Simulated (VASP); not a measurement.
# Ti2Br3 (P-3m1) in VASP: single point with PBE

Aim: the single point of Ti2Br3 with PBE.

Program: VASP 6.6.1. These are calculated values, not measurements. Logs are shortened: lines on timing, memory, paths and dates and some standing lists are left out, and cuts for length are marked.

**1. The cell of the first run**

Symmetry: P-3m1, No. 164, trigonal system. The conventional cell has a = 3.353 Å, b = 3.353 Å, c = 12.026 Å, α = 90.00°, β = 90.00°, γ = 120.00°. Within 3.4 Å of Ti (site symmetry 3m) lie 6 Br at 2.59 to 2.87 Å and 6 Ti at 3.35 Å. Br (site symmetry -3m) has 6 Ti at 2.87 Å and 6 Br at 3.35 Å within 3.8 Å. Br (site symmetry 3m) has 3 Ti at 2.59 Å and 6 Br at 3.35 Å within 3.4 Å.

**2. Single point, PBE, collinear spin**

INCAR reads:

```
ALGO     = Normal         # electronic algorithm
EDIFF    = 1E-6           # SCF threshold, eV
ENCUT    = 500            # plane-wave cutoff, eV
GGA      = PE             # functional
GGA_COMPAT= False        
ISIF     = 2              # what is computed and relaxed
ISMEAR   = 0              # smearing method
ISPIN    = 2              # spin polarisation
LASPH    = True           # aspherical terms in the spheres
LCHARG   = True           # write CHGCAR
LELF     = True           # ELF
LMAXMIX  = 4              # l up to which the mixer works
LORBIT   = 11             # projections on sites
LREAL    = False          # projectors in reciprocal space
LVHAR    = True         
LWAVE    = False          # write WAVECAR
MAGMOM   = 0.43 0.43 0 0 0 # initial moments
NBANDS   = 34             # bands
NELM     = 200            # most SCF steps
PREC     = Accurate       # precision mode
SIGMA    = 0.1            # smearing width, eV
```

KPOINTS reads:

```
k-points
0
Gamma
  12 12 4
```

POSCAR reads:

```
Ti2Br3
1.0
    3.3531896768      0.0000000000      0.0000000000
   -1.6765948384      2.9039474438      0.0000000000
    0.0000000000      0.0000000000     12.0263475749
Ti Br
2 3
Direct
    0.3333333333      0.6666666667      0.1757862831
    0.6666666667      0.3333333333      0.8242137169
    0.0000000000      0.0000000000      0.0000000000
    0.3333333333      0.6666666667      0.6814434781
    0.6666666667      0.3333333333      0.3185565219
```

Potentials or basis: VASP PAW PBE potentials, release 64 (Ti_sv, Br).

Command:

```bash
$ cat potpaw_PBE.64/Ti_sv/POTCAR potpaw_PBE.64/Br/POTCAR > POTCAR
$ mpirun -np 1 vasp_std > vasp.out
```

OUTCAR:

```text
EDIFF = 1E-6
   ENCUT = 500
   GGA = PE
   ISIF = 2
   ISMEAR = 0
   ISPIN = 2
   LASPH = True
   LORBIT = 11
   LREAL = False
   NELM = 200
   PREC = Accurate

 ion  position               nearest neighbor table
   1  0.333  0.667  0.176-   5 2.59   5 2.59   5 2.59
   2  0.667  0.333  0.824-   4 2.59   4 2.59   4 2.59
   3  0.000  0.000  0.000-
   4  0.333  0.667  0.681-   2 2.59   2 2.59   2 2.59
   5  0.667  0.333  0.319-   1 2.59   1 2.59   1 2.59

  LATTYP: Found a hexagonal cell.
 ALAT       =     3.3531896768
 C/A-ratio  =     3.5865396038

  Lattice vectors:

 A1 = (   3.3531896768,   0.0000000000,   0.0000000000)
 A2 = (  -1.6765948384,   2.9039474438,   0.0000000000)
 A3 = (   0.0000000000,   0.0000000000,  12.0263475749)

Analysis of symmetry for initial positions (statically):
=====================================================================
 Subroutine PRICEL returns:
 Original cell was already a primitive cell.

 Routine SETGRP: Setting up the symmetry group for a
 hexagonal supercell.

 Subroutine GETGRP returns: Found 12 space group operations
 (whereof 12 operations were pure point group operations)
 out of a pool of 24 trial point group operations.

The static configuration has the point symmetry D_3d.

Analysis of symmetry for dynamics (positions and initial velocities):
=====================================================================
 Subroutine PRICEL returns:
 Original cell was already a primitive cell.

 Routine SETGRP: Setting up the symmetry group for a
 hexagonal supercell.

 Subroutine GETGRP returns: Found 12 space group operations
 (whereof 12 operations were pure point group operations)
 out of a pool of 24 trial point group operations.

The dynamic configuration has the point symmetry D_3d.

Analysis of structural, dynamic, and magnetic symmetry:
=====================================================================
 Subroutine PRICEL returns:
 Original cell was already a primitive cell.

 Routine SETGRP: Setting up the symmetry group for a
 hexagonal supercell.

 Subroutine GETGRP returns: Found 12 space group operations
 (whereof 12 operations were pure point group operations)
 out of a pool of 24 trial point group operations.

The overall configuration has the point symmetry D_3d.

 Subroutine INISYM returns: Found 12 space group operations
 (whereof 12 operations are pure point group operations),
 and found     1 'primitive' translations

----------------------------------------------------------------------------------------

                                     Primitive cell

  volume of cell :     117.1064

  direct lattice vectors                    reciprocal lattice vectors
     3.353189677  0.000000000  0.000000000     0.298223511  0.172179425  0.000000000
    -1.676594838  2.903947444  0.000000000     0.000000000  0.344358849  0.000000000
     0.000000000  0.000000000 12.026347575     0.000000000  0.000000000  0.083150765

  length of vectors
     3.353189677  3.353189677 12.026347575     0.344358849  0.344358849  0.083150765

  position of ions in fractional coordinates (direct lattice)
     0.333333333  0.666666667  0.175786283
     0.666666667  0.333333333  0.824213717
     0.000000000  0.000000000  0.000000000
     0.333333333  0.666666667  0.681443478
     0.666666667  0.333333333  0.318556522

  ion indices of the primitive-cell ions
   primitive index   ion index
                 1           1
                 2           2
                 3           3
                 4           4
                 5           5

----------------------------------------------------------------------------------------

 KPOINTS: k-points

Automatic generation of k-mesh.
 Grid dimensions read from file:
 generate k-points for:   12   12    4

 Generating k-lattice:

  Cartesian coordinates                     Fractional coordinates (reciprocal lattice)
     0.024851959  0.014348285  0.000000000     0.083333333  0.000000000  0.000000000
     0.000000000  0.028696571  0.000000000     0.000000000  0.083333333  0.000000000
     0.000000000  0.000000000  0.020787691     0.000000000  0.000000000  0.250000000

  Length of vectors
     0.028696571  0.028696571  0.020787691

  Shift w.r.t. Gamma in fractional coordinates (k-lattice)
     0.000000000  0.000000000  0.000000000

 Subroutine IBZKPT returns following result:
 ===========================================

 Found     69 irreducible k-points:

 Following reciprocal coordinates:
            Coordinates               Weight
  0.000000  0.000000  0.000000      1.000000
  0.083333  0.000000  0.000000      6.000000
  0.166667 -0.000000  0.000000      6.000000
  0.250000 -0.000000  0.000000      6.000000
  0.333333 -0.000000  0.000000      6.000000
  0.416667 -0.000000  0.000000      6.000000
[... 16 lines left out ...]
  0.166667 -0.000000  0.250000      6.000000
  0.000000  0.166667  0.250000      6.000000
 [... further k-points ...]
   k-points           NKPTS =     69   k-points in BZ     NKDIM =     69   number of bands    NBANDS=     34
   number of dos      NEDOS =    301   number of ions     NIONS =      5
   total plane-waves  NPLWV =  51840
   dimension x,y,z NGX =    24 NGY =   24 NGZ =   90
   dimension x,y,z NGXF=    48 NGYF=   48 NGZF=  180
   ions per type =               2   3
   NGX,Y,Z   is equivalent  to a cutoff of  11.90, 11.90, 12.44 a.u.
   NGXF,Y,Z  is equivalent  to a cutoff of  23.80, 23.80, 24.88 a.u.
 SYSTEM =  unknown system
   PREC   = accura    normal or accurate (medium, high low for compatibility)
   ISTART =      0    job   : 0-new  1-cont  2-samecut
   ICHARG =      2    charge: 1-file 2-atom 10-const
   ISPIN  =      2    spin polarized calculation?
   LNONCOLLINEAR =      F non collinear calculations
   LSORBIT =      F    spin-orbit coupling
   LASPH  =      T    aspherical Exc in radial PAW
   ENCUT  =  500.0 eV  36.75 Ry    6.06 a.u.   6.11  6.11 21.93*2*pi/ulx,y,z
   NELM   =    200;   NELMIN=  2; NELMDL= -5     # of ELM steps
   EDIFF  = 0.1E-05   stopping-criterion for ELM
   LREAL  =      F    real-space projection
   EDIFFG = 0.1E-04   stopping-criterion for IOM
   NSW    =      0    number of steps for IOM
   IBRION =     -1    ionic relax: 0-MD 1-quasi-New 2-CG
   NFREE  =      0    steps in history (QN), initial steepest desc. (CG)
   ISIF   =      2    stress and relaxation
   ISYM   =      2    0-nonsym 1-usesym 2-fastsym
   POTIM  = 0.5000    time-step for ionic-motion
   TEBEG  =    0.0;   TEEND  =   0.0 temperature during run
   PSTRESS=    0.0 pullay stress
   NELECT =      45.0000    total number of electrons
   NUPDOWN=      -1.0000    fix difference up-down
   EMIN   =  10.00;   EMAX   =-10.00  energy-range for DOS
   EFERMI =   0.00;   METHOD = LEGACY
   ISMEAR =     0;   SIGMA  =   0.10  broadening in eV -4-tet -1-fermi 0-gaus
   EFERMI_NEDOS =   21; number of points for ismear=-14 and -15
   IALGO  =     38    algorithm
   IMIX   =      4    mixing-type and parameters
     AMIX     =   0.40;   BMIX     =  1.00
     AMIX_MAG =   1.60;   BMIX_MAG =  1.00
  volume/ion in A,a.u.               =      23.42       158.05
  Fermi-wavevector in a.u.,A,eV,Ry     =   1.190197  2.249146 19.273585  1.416569
  Thomas-Fermi vector in A             =   2.326287
   LORBIT       =     11    0 simple, 1 ext, 2 COOP (PROOUT), +10 PAW based schemes
   GGA     = PE    functional components
   LHFCALC =     F    Hartree Fock is set to
   AEXX    =    0.0000 exact exchange contribution
   IVDW    =     0    specifies the selected vdW correction
   LEPSILON=     F    determine dielectric tensor
   LRPA    =     F    only Hartree local field effects (RPA)
 spin polarized calculation
 Gauss-broadening in eV      SIGMA  =   0.10
  energy-cutoff  :      500.00
  volume of cell :      117.11
 maximum number of plane-waves:      3006
   NGX = 13   NGY = 13   NGZ = 43

 number of electron      45.0000019 magnetization       0.5681476

 Free energy of the ion-electron system (eV)
  ---------------------------------------------------
  ext. energy  EPLUGINS =         0.00000000
  ---------------------------------------------------
  free energy    TOTEN  =       -23.99261256 eV

  energy without entropy =      -23.96828203  energy(sigma->0) =      -23.98044730

 E-fermi :   5.5314     XC(G=0):  -9.4760

 val. band max:        5.5309220565   @ k =   0.1667   0.0833   0.5000
 cond. band min:       5.5355861959   @ k =   0.2500   0.2500   0.2500
 fundamental gap:      0.0046641395
 Fermi energy:         5.5313594710

 spin component 1

 k-point     1 :       0.0000    0.0000    0.0000
  band No.  band energies     occupation
      1     -51.9753      1.00000
      2     -51.9752      1.00000
      3     -28.3260      1.00000
      4     -28.3204      1.00000
      5     -28.1831      1.00000
      6     -28.1831      1.00000
[... 877 lines left out ...]
     33      10.8399      0.00000
     34      11.5783      0.00000

 [... further k-points ...]

 spin component 2

 k-point     1 :       0.0000    0.0000    0.0000
  band No.  band energies     occupation
      1     -51.7935      1.00000
      2     -51.7934      1.00000
      3     -28.1521      1.00000
      4     -28.1465      1.00000
      5     -27.9964      1.00000
      6     -27.9963      1.00000
[... 877 lines left out ...]
     33      10.9013      0.00000
     34      11.6249      0.00000

 [... further k-points ...]

------------------------ aborting loop because EDIFF is reached ----------------------------------------

  FORCE on cell =-STRESS in cart. coord.  units (eV):
  Direction    XX          YY          ZZ          XY          YZ          ZX
  --------------------------------------------------------------------------------------
  -------------------------------------------------------------------------------------
  Total        0.0437472      0.0437472      0.0328622      0.0000000      0.0000000      0.0000000
  in kB        0.5985215      0.5985215      0.4495998      0.0000000      0.0000000      0.0000000
  external PRESSURE =       0.5488810 kB  Pullay stress =       0.0000000 kB

 VOLUME and BASIS-vectors are now :
 -----------------------------------------------------------------------------
  energy-cutoff  :      500.00
  volume of cell :      117.11
      direct lattice vectors                 reciprocal lattice vectors
     3.353189677  0.000000000  0.000000000     0.298223511  0.172179425  0.000000000
    -1.676594838  2.903947444  0.000000000     0.000000000  0.344358849  0.000000000
     0.000000000  0.000000000 12.026347575     0.000000000  0.000000000  0.083150765

 POSITION                                       TOTAL-FORCE (eV/Angst)
 -----------------------------------------------------------------------------------
     -0.00000      1.93596      2.11407        -0.000000     -0.000000     -0.010255
      1.67659      0.96798      9.91228         0.000000      0.000000      0.010255
      0.00000      0.00000      0.00000         0.000000      0.000000      0.000000
     -0.00000      1.93596      8.19528        -0.000000      0.000000     -0.013379
      1.67659      0.96798      3.83107        -0.000000      0.000000      0.013379
 -----------------------------------------------------------------------------------
    total drift:                                0.000000     -0.000000     -0.000000

  FREE ENERGIE OF THE ION-ELECTRON SYSTEM (eV)
  ---------------------------------------------------
  free  energy   TOTEN  =       -23.9926125639 eV

  energy  without entropy=      -23.9682820337  energy(sigma->0) =      -23.98044730

 total charge

# of ion       s       p       d       tot
------------------------------------------
    1        2.125   6.062   1.990  10.177
    2        2.125   6.062   1.990  10.177
    3        1.617   3.213   0.059   4.889
    4        1.616   3.253   0.045   4.915
    5        1.616   3.253   0.045   4.915
--------------------------------------------------
tot          9.099  21.844   4.129  35.072

 magnetization (x)

# of ion       s       p       d       tot
------------------------------------------
    1        0.003   0.008   0.182   0.193
    2        0.003   0.008   0.182   0.193
    3        0.004  -0.010   0.009   0.003
    4       -0.000  -0.006   0.001  -0.005
    5       -0.000  -0.006   0.001  -0.005
--------------------------------------------------
tot          0.010  -0.006   0.375   0.379
```

Run time: 22 min. Hardware: 1 thread of Oxide Virtual Turin-like, shared host; peak memory 0.46 GiB.

Results:

| Item | Value |
| --- | --- |
| Free energy | -23.9926 eV |
| Pressure | 0.1 GPa |
| Largest force | 0.013 eV/Å |
| Net moment | 0.57 μB per cell |
| Site moments | Ti +0.19; Br +0.00, -0.01 (each value once) μB |
| Valence electrons inside the program's atomic spheres | Ti 10.18; Br 4.89, 4.92 (each value once) |

Forces on the atoms (eV/Å):
```
Ti   0.000  0.000 -0.010
Ti   0.000  0.000  0.010
Br   0.000  0.000  0.000
Br   0.000  0.000 -0.013
Br   0.000  0.000  0.013
```

Levels at points of the mesh, in eV from the Fermi level:
Spin up:
```csv
k point,band 19,band 20,band 21,band 22,band 23,band 24,band 25,band 26,band 27,band 28
"(0.00, 0.00, 0.00)",-2.58,-2.58,-1.21,-0.47,0.30,0.30,0.41,0.41,1.17,1.17
"(0.50, 0.00, 0.00)",-3.80,-3.67,-1.39,-0.98,0.13,0.97,1.20,1.60,1.65,1.70
"(0.00, 0.00, 0.50)",-2.58,-2.58,-0.95,-0.63,0.30,0.30,0.41,0.41,1.17,1.17
"(0.50, 0.00, 0.50)",-3.82,-3.66,-1.36,-1.01,0.13,1.00,1.19,1.60,1.65,1.68
```
Spin down:
| k point | band 18 | band 19 | band 20 | band 21 | band 22 | band 23 | band 24 | band 25 | band 26 | band 27 |
| --- | --- | --- | --- | --- | --- | --- | --- | --- | --- | --- |
| (0.00, 0.00, 0.00) | -2.91 | -2.57 | -2.57 | -1.06 | -0.33 | 0.51 | 0.51 | 0.63 | 0.63 | 1.30 |
| (0.50, 0.00, 0.00) | -4.27 | -3.79 | -3.66 | -1.20 | -0.80 | 0.34 | 1.11 | 1.39 | 1.82 | 1.84 |
| (0.00, 0.00, 0.50) | -2.91 | -2.58 | -2.58 | -0.80 | -0.50 | 0.51 | 0.51 | 0.63 | 0.63 | 1.31 |
| (0.50, 0.00, 0.50) | -4.27 | -3.80 | -3.65 | -1.17 | -0.83 | 0.34 | 1.14 | 1.38 | 1.82 | 1.83 |

Caveat: a moment this small can come from the mesh or the smearing; this functional lacks dispersion, which binds layers or chains, so the pressure and a relaxed spacing across them are unreliable; semilocal functionals often make such compounds metallic where correlation or magnetic order opens a gap, which also shifts bond lengths.
